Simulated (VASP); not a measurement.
Here is a VASP 6.6.1 calculation.

File INCAR:

```
SYSTEM = BN
  PREC = Accurate
  ENCUT = 600
  EDIFF = 1E-6
  ISMEAR = 0
  SIGMA = 0.05
  LREAL = .FALSE.
  LASPH = .TRUE.
  NELM = 120
  ALGO = Normal
  ISIF = 2
  LWAVE = .FALSE.
  LCHARG = .FALSE.
  GGA = CA
  NBANDS = 16
  GGA_COMPAT = .FALSE.
```

KPOINTS

```
regular mesh
0
G
  12 12 6
  0 0 0
```

POSCAR

```
BN
1.0
    2.7181838759      0.0000000000      0.0000000000
   -1.3590919380      2.3540162887      0.0000000000
    0.0000000000      0.0000000000      3.5980599965
B N
2 2
Direct
    0.6666666667      0.3333333333      0.9997087310
    0.3333333333      0.6666666667      0.4997087310
    0.6666666667      0.3333333333      0.6252912690
    0.3333333333      0.6666666667      0.1252912690
```

Potentials or basis: VASP PAW LDA potentials, release 64 (B, N).

Launch:

```sh
$ cat potpaw_LDA.64/B/POTCAR potpaw_LDA.64/N/POTCAR > POTCAR
$ mpirun -np 1 vasp_std > vasp.out
```

What does it give for the largest force?

3.652 eV/Å.

What does it give for the pressure?

31.1 GPa.

What does it give for the band gap on the k mesh?

4.22 eV (least direct gap 5.25 eV).

Stress tensor (GPa, compression positive):
```
-54.98   0.00   0.00
  0.00 -54.98   0.00
  0.00   0.00 203.40
```

Caveat: the stress differs along the axes, from -55 to 203 GPa; forces of over 1 eV/Å act on the atoms, so gaps and moduli don't describe the material at rest. A k mesh can miss the band edges.

Timing: the LDA single point behind this (4 atoms in its input) took 21 s of wall time on one MPI rank of Intel Xeon 8481C. The host was shared, so the time is rough.
